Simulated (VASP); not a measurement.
# LiH in VASP: relaxation of cell and atoms with PBE

Aim: the relaxation of cell and atoms of LiH with PBE.

Program: VASP 6.6.1. These are calculated values, not measurements. Logs are shortened: lines on timing, memory, paths and dates and some standing lists are left out, and cuts for length are marked.

## Step 1: The cell of the first run

The cell holds a slab with vacuum, 2 atoms: a = 2.412 Å, b = 2.412 Å, c = 16.000 Å, α = 90.00°, β = 90.00°, γ = 120.00°.

## Step 2: Relaxation of cell and atoms, PBE

INCAR reads:

```
PREC = Accurate
ENCUT = 880
EDIFF = 1E-7
ISMEAR = -1
SIGMA = 0.02
LREAL = F
LASPH = T
NELM = 120
ALGO = Normal
ISIF = 3
LWAVE = F
LCHARG = F
LDIPOL = T
IDIPOL = 3
DIPOL = 0.5 0.5 0.512
GGA = PE
IBRION = 2
NSW = 80
EDIFFG = -0.005
GGA_COMPAT = F
NELMIN = 4
NELMDL = -8
LATTICE_CONSTRAINTS = .TRUE. .TRUE. .FALSE.
```

KPOINTS reads:

```
Automatic mesh
0
Gamma
  12 12 1
```

POSCAR reads:

```
LiH
1.0
    2.4122621125      0.0000000000      0.0000000000
   -1.2061310562      2.0890802700      0.0000000000
    0.0000000000      0.0000000000     16.0000000000
Li H
1 1
Direct
    0.3333333333      0.6666666667      0.5000000000
    0.6666666667      0.3333333333      0.5250000000
```

Potentials or basis: VASP PAW PBE potentials, release 64 (Li_sv, H).

The run is started by

```
> cat potpaw_PBE.64/Li_sv/POTCAR potpaw_PBE.64/H/POTCAR > POTCAR
> mpirun -np 1 vasp_std > vasp.out
```

OUTCAR:

```text
PREC = Accurate
   ENCUT = 880
   EDIFF = 1E-7
   ISMEAR = -1
   LREAL = F
   LASPH = T
   NELM = 120
   ISIF = 3
   GGA = PE
   IBRION = 2
   NSW = 80
   EDIFFG = -0.005
   NELMIN = 4
   NELMDL = -8

 ion  position               nearest neighbor table
   1  0.333  0.667  0.500-   2 1.45   2 1.45   2 1.45
   2  0.667  0.333  0.525-   1 1.45   1 1.45   1 1.45

  LATTYP: Found a hexagonal cell.
 ALAT       =     2.4122621125
 C/A-ratio  =     6.6327783855

  Lattice vectors:

 A1 = (   2.4122621125,   0.0000000000,   0.0000000000)
 A2 = (  -1.2061310562,   2.0890802700,   0.0000000000)
 A3 = (   0.0000000000,   0.0000000000,  16.0000000000)

Analysis of symmetry for initial positions (statically):
=====================================================================
 Subroutine PRICEL returns:
 Original cell was already a primitive cell.

 Routine SETGRP: Setting up the symmetry group for a
 hexagonal supercell.

 Subroutine GETGRP returns: Found  6 space group operations
 (whereof  6 operations were pure point group operations)
 out of a pool of 24 trial point group operations.

The static configuration has the point symmetry C_3v.

Analysis of symmetry for dynamics (positions and initial velocities):
=====================================================================
 Subroutine PRICEL returns:
 Original cell was already a primitive cell.

 Routine SETGRP: Setting up the symmetry group for a
 hexagonal supercell.

 Subroutine GETGRP returns: Found  6 space group operations
 (whereof  6 operations were pure point group operations)
 out of a pool of 24 trial point group operations.

The dynamic configuration has the point symmetry C_3v.

 Subroutine INISYM returns: Found  6 space group operations
 (whereof  6 operations are pure point group operations),
 and found     1 'primitive' translations

----------------------------------------------------------------------------------------

                                     Primitive cell

  volume of cell :      80.6305

  direct lattice vectors                    reciprocal lattice vectors
     2.412262113  0.000000000  0.000000000     0.414548649  0.239339774  0.000000000
    -1.206131056  2.089080270  0.000000000     0.000000000  0.478679548  0.000000000
     0.000000000  0.000000000 16.000000000     0.000000000  0.000000000  0.062500000

  length of vectors
     2.412262113  2.412262112 16.000000000     0.478679548  0.478679548  0.062500000

  position of ions in fractional coordinates (direct lattice)
     0.333333333  0.666666667  0.500000000
     0.666666667  0.333333333  0.525000000

  ion indices of the primitive-cell ions
   primitive index   ion index
                 1           1
                 2           2

----------------------------------------------------------------------------------------

 KPOINTS: Automatic mesh

Automatic generation of k-mesh.
 Grid dimensions read from file:
 generate k-points for:   12   12    1

 Generating k-lattice:

  Cartesian coordinates                     Fractional coordinates (reciprocal lattice)
     0.034545721  0.019944981  0.000000000     0.083333333  0.000000000  0.000000000
     0.000000000  0.039889962  0.000000000     0.000000000  0.083333333  0.000000000
     0.000000000  0.000000000  0.062500000     0.000000000  0.000000000  1.000000000

  Length of vectors
     0.039889962  0.039889962  0.062500000

  Shift w.r.t. Gamma in fractional coordinates (k-lattice)
     0.000000000  0.000000000  0.000000000

 Subroutine IBZKPT returns following result:
[... 30 lines left out ...]
   ions per type =               1   1
   NGX,Y,Z   is equivalent  to a cutoff of  16.54, 16.54, 16.62 a.u.
   NGXF,Y,Z  is equivalent  to a cutoff of  33.08, 33.08, 33.25 a.u.
 SYSTEM =  unknown system
   PREC   = accura    normal or accurate (medium, high low for compatibility)
   ISTART =      0    job   : 0-new  1-cont  2-samecut
   ICHARG =      2    charge: 1-file 2-atom 10-const
   ISPIN  =      1    spin polarized calculation?
   LNONCOLLINEAR =      F non collinear calculations
   LSORBIT =      F    spin-orbit coupling
   LASPH  =      T    aspherical Exc in radial PAW
   ENCUT  =  880.0 eV  64.68 Ry    8.04 a.u.   5.83  5.83 38.70*2*pi/ulx,y,z
   NELM   =    120;   NELMIN=  4; NELMDL= -8     # of ELM steps
   EDIFF  = 0.1E-06   stopping-criterion for ELM
   LREAL  =      F    real-space projection
   EDIFFG = -.5E-02   stopping-criterion for IOM
   NSW    =     80    number of steps for IOM
   IBRION =      2    ionic relax: 0-MD 1-quasi-New 2-CG
   NFREE  =      1    steps in history (QN), initial steepest desc. (CG)
   ISIF   =      3    stress and relaxation
   ISYM   =      2    0-nonsym 1-usesym 2-fastsym
   POTIM  = 0.5000    time-step for ionic-motion
   TEBEG  =    0.0;   TEEND  =   0.0 temperature during run
   PSTRESS=    0.0 pullay stress
   NELECT =       4.0000    total number of electrons
   NUPDOWN=      -1.0000    fix difference up-down
   EMIN   =  10.00;   EMAX   =-10.00  energy-range for DOS
   EFERMI =   0.00;   METHOD = LEGACY
   ISMEAR =    -1;   SIGMA  =   0.02  broadening in eV -4-tet -1-fermi 0-gaus
   EFERMI_NEDOS =   21; number of points for ismear=-14 and -15
   IALGO  =     38    algorithm
   IMIX   =      4    mixing-type and parameters
     AMIX     =   0.40;   BMIX     =  1.00
     AMIX_MAG =   1.60;   BMIX_MAG =  1.00
  volume/ion in A,a.u.               =      40.32       272.06
  Fermi-wavevector in a.u.,A,eV,Ry     =   0.601536  1.136738  4.923208  0.361846
  Thomas-Fermi vector in A             =   1.653807
   LORBIT       =      0    0 simple, 1 ext, 2 COOP (PROOUT), +10 PAW based schemes
   GGA     = PE    functional components
   LHFCALC =     F    Hartree Fock is set to
   AEXX    =    0.0000 exact exchange contribution
   IVDW    =     0    specifies the selected vdW correction
   LEPSILON=     F    determine dielectric tensor
   LRPA    =     F    only Hartree local field effects (RPA)
 conjugate gradient relaxation of ions
 non-spin polarized calculation
  energy-cutoff  :      880.00
  volume of cell :       80.63
 maximum number of plane-waves:      4814
 NGX is ok and might be reduce to    24
   NGX = 11   NGY = 11   NGZ = 77

--------------------------------------- Ionic step        1  -------------------------------------------

 number of electron       4.0000002 magnetization

 Free energy of the ion-electron system (eV)
  ---------------------------------------------------
  ext. energy  EPLUGINS =         0.00000000
  ---------------------------------------------------
  free energy    TOTEN  =        -4.66858573 eV

  energy without entropy =       -4.66858573  energy(sigma->0) =       -4.66858573

------------------------ aborting loop because EDIFF is reached ----------------------------------------

  FORCE on cell =-STRESS in cart. coord.  units (eV):
  Direction    XX          YY          ZZ          XY          YZ          ZX
  --------------------------------------------------------------------------------------
  -------------------------------------------------------------------------------------
  Total        4.6372525      4.6372525     -0.0232257      0.0000000     -0.0000000     -0.0000000
  in kB       92.1449876     92.1449876     -0.4615094      0.0000000     -0.0000000     -0.0000000
  external PRESSURE =      61.2761553 kB  Pullay stress =       0.0000000 kB
[... 89 lines left out ...]
  FREE ENERGIE OF THE ION-ELECTRON SYSTEM (eV)
  ---------------------------------------------------
  free  energy   TOTEN  =        -5.6176490428 eV

  energy  without entropy=       -5.6176490428  energy(sigma->0) =       -5.61764904

[... ionic steps 4 to 9 ...]

--------------------------------------- Ionic step       10  -------------------------------------------

 number of electron       3.9999996 magnetization

------------------------ aborting loop because EDIFF is reached ----------------------------------------
[... 33 lines left out ...]
 number of electron       3.9999996 magnetization

------------------------ aborting loop because EDIFF is reached ----------------------------------------

 vacuum level on the upper side and lower side of the slab       (xc-potential included)         0.002        -0.022

  FORCE on cell =-STRESS in cart. coord.  units (eV):
  Direction    XX          YY          ZZ          XY          YZ          ZX
  --------------------------------------------------------------------------------------
  -------------------------------------------------------------------------------------
  Total        0.0054922      0.0054922     -0.0128273      0.0000000      0.0000000      0.0000000
  in kB        0.0671574      0.0671574     -0.1568488      0.0000000      0.0000000      0.0000000
  external PRESSURE =      -0.0075113 kB  Pullay stress =       0.0000000 kB
[... 23 lines left out ...]
--------------------------------------- Ionic step       12  -------------------------------------------

 number of electron       3.9999996 magnetization

 dipolmoment           0.000000      0.000000      0.000853 electrons x Angstroem

 Free energy of the ion-electron system (eV)
  ---------------------------------------------------
  ext. energy  EPLUGINS =         0.00000000
  ---------------------------------------------------
  free energy    TOTEN  =        -5.78188895 eV

  energy without entropy =       -5.78188895  energy(sigma->0) =       -5.78188895

 E-fermi :  -4.3282     XC(G=0):  -1.8335

 val. band max:       -4.7803424829   @ k =   0.3333   0.3333   0.0000
 cond. band min:      -1.3083187014   @ k =   0.0000   0.0000   0.0000
 fundamental gap:      3.4720237815
 Fermi energy:        -4.3282058180

 k-point     1 :       0.0000    0.0000    0.0000
  band No.  band energies     occupation
      1     -48.1940      2.00000
      2      -6.6704      2.00000
      3      -1.3083      0.00000
      4       0.2530      0.00000
      5       1.2708      0.00000
      6       1.3741      0.00000
[... 154 lines left out ...]
 k-point    19 :       0.3333    0.3333    0.0000
  band No.  band energies     occupation
      1     -48.1787      2.00000
      2      -4.7803      2.00000
      3       0.9779      0.00000
      4       4.5382      0.00000
      5       5.0715      0.00000
      6       5.7281      0.00000

------------------------ aborting loop because EDIFF is reached ----------------------------------------

 vacuum level on the upper side and lower side of the slab       (xc-potential included)        -0.003        -0.066

  FORCE on cell =-STRESS in cart. coord.  units (eV):
  Direction    XX          YY          ZZ          XY          YZ          ZX
  --------------------------------------------------------------------------------------
  -------------------------------------------------------------------------------------
  Total        0.0045158      0.0045158     -0.0127488      0.0000000      0.0000000     -0.0000000
  in kB        0.0552099      0.0552099     -0.1558643      0.0000000      0.0000000     -0.0000000
  external PRESSURE =      -0.0151482 kB  Pullay stress =       0.0000000 kB
[... 17 lines left out ...]
  FREE ENERGIE OF THE ION-ELECTRON SYSTEM (eV)
  ---------------------------------------------------
  free  energy   TOTEN  =        -5.7818889459 eV

  energy  without entropy=       -5.7818889459  energy(sigma->0) =       -5.78188895

 reached required accuracy - stopping structural energy minimisation

 vacuum level on the upper side and lower side of the slab         0.495         0.500
```

It took 2.8 min on 1 thread of Intel Xeon 6975P-C (Granite Rapids), shared host; peak memory 0.28 GiB.

What came out:

* Free energy: -5.7819 eV
* Relaxed cell: a = 3.075 Å, b = 3.075 Å, c = 16.000 Å, α = 90.00°, β = 90.00°, γ = 120.00°
* Space group after relaxing (to 0.1 Å): P-6m2 (No. 187)
* Energy gained by relaxing: 556.7 meV/atom
* Ionic steps: 12
* Largest force after relaxing: 0.004 eV/Å
* Band gap on the k mesh: 3.47 eV (least direct gap 5.36 eV)

Forces on the atoms (eV/Å):
```
Li   0.000  0.000  0.004
H    0.000  0.000 -0.004
```

Step by step:
```tsv
step	energy change (eV)	largest force (eV/Å)	pressure (GPa)	volume (Å³)
1	0.0000	0.0823	6.13	80.63
2	-0.7117	0.5069	2.20	99.68
3	-0.9491	0.6520	0.49	118.00
4	-0.9812	0.6798	0.00	127.08
5	-0.9835	0.6852	-0.13	130.10
6	-1.0350	0.5321	-0.12	131.53
7	-1.1067	0.0999	-0.19	135.63
8	-1.1080	0.0326	-0.21	136.27
9	-1.1128	0.0149	-0.07	132.72
10	-1.1133	0.0070	-0.01	131.13
11	-1.1133	0.0066	0.00	131.03
12	-1.1133	0.0038	0.00	131.05
```

Final structure:
```cif
data_structure
_symmetry_space_group_name_H-M 'P 1'
_symmetry_Int_Tables_number 1
_cell_length_a 3.0753
_cell_length_b 3.0753
_cell_length_c 16.0000
_cell_angle_alpha 90.000
_cell_angle_beta 90.000
_cell_angle_gamma 120.000
_cell_volume 131.05
loop_
_atom_site_label
_atom_site_type_symbol
_atom_site_fract_x
_atom_site_fract_y
_atom_site_fract_z
_atom_site_occupancy
Li1 Li 0.33333 0.66667 0.51244 1
H1 H 0.66667 0.33333 0.51256 1
```

Caveat: the volume moved by over 15 % at a fixed basis, so the end points are rough; the relaxation moved the vacuum too, so the length across it says nothing of the material.
